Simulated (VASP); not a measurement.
A run of VASP 6.6.1:

The input POSCAR:

```
BaTiO3
1.0
    4.3036384384      0.0000000000      0.0000000000
    0.0000000000      3.0619652337      2.4543382439
    0.0000000000     -3.0619652337      2.4543382439
Ba Ti O
1 1 3
Direct
    0.0000000000      0.0044061013      0.0044061013
    0.5000000000      0.5135753574      0.5135753574
    0.0000000000      0.4947134011      0.4947134011
    0.5000000000      0.4954342955      0.9880908446
    0.5000000000      0.9880908446      0.4954342955
```

INCAR.step1

```
SYSTEM = BaTiO3
PREC = Accurate
ENCUT = 520
ISMEAR = 0
SIGMA = 0.05
LREAL = .FALSE.
LASPH = .TRUE.
NELM = 150
LMAXMIX = 4
LDAU = .TRUE.
LDAUTYPE = 2
LDAUL = -1 2 -1
LDAUU = 0 4 0
LDAUJ = 0 0 0
NBANDS = 28
GGA = PE
ALGO = Normal
EDIFF = 1E-4
LWAVE = .TRUE.
LCHARG = .FALSE.
```

File INCAR.step2:

```
SYSTEM = BaTiO3
PREC = Accurate
ENCUT = 520
EDIFF = 1E-6
ISMEAR = 0
SIGMA = 0.05
LREAL = .FALSE.
LASPH = .TRUE.
NELM = 150
ALGO = Normal
ISIF = 2
LWAVE = .FALSE.
LCHARG = .FALSE.
LMAXMIX = 4
LDAU = .TRUE.
LDAUTYPE = 2
LDAUL = -1 2 -1
LDAUU = 0 4 0
LDAUJ = 0 0 0
LDAUPRINT = 1
METAGGA = R2SCAN
LMIXTAU = .TRUE.
NBANDS = 28
ISTART = 1
```

KPOINTS

```
regular mesh
0
G
  6 6 6
  0 0 0
```

Potentials or basis: VASP PAW PBE potentials, release 64 (Ba_sv, Ti_sv, O).

Run with:

```sh
$ cat potpaw_PBE.64/Ba_sv/POTCAR potpaw_PBE.64/Ti_sv/POTCAR potpaw_PBE.64/O/POTCAR > POTCAR
$ cp INCAR.step1 INCAR
$ mpirun -np 1 vasp_std > vasp.out
$ cp INCAR.step2 INCAR
$ mpirun -np 1 vasp_std > vasp.out
```

Hardware: 1 thread of Intel Xeon 8481C, on a shared host.

Problem. How long does it take, and how much memory?

Solution. It took 3.8 min on 1 thread of Intel Xeon 8481C, on a shared host, peak memory 0.24 GiB. Counts: k points 52.
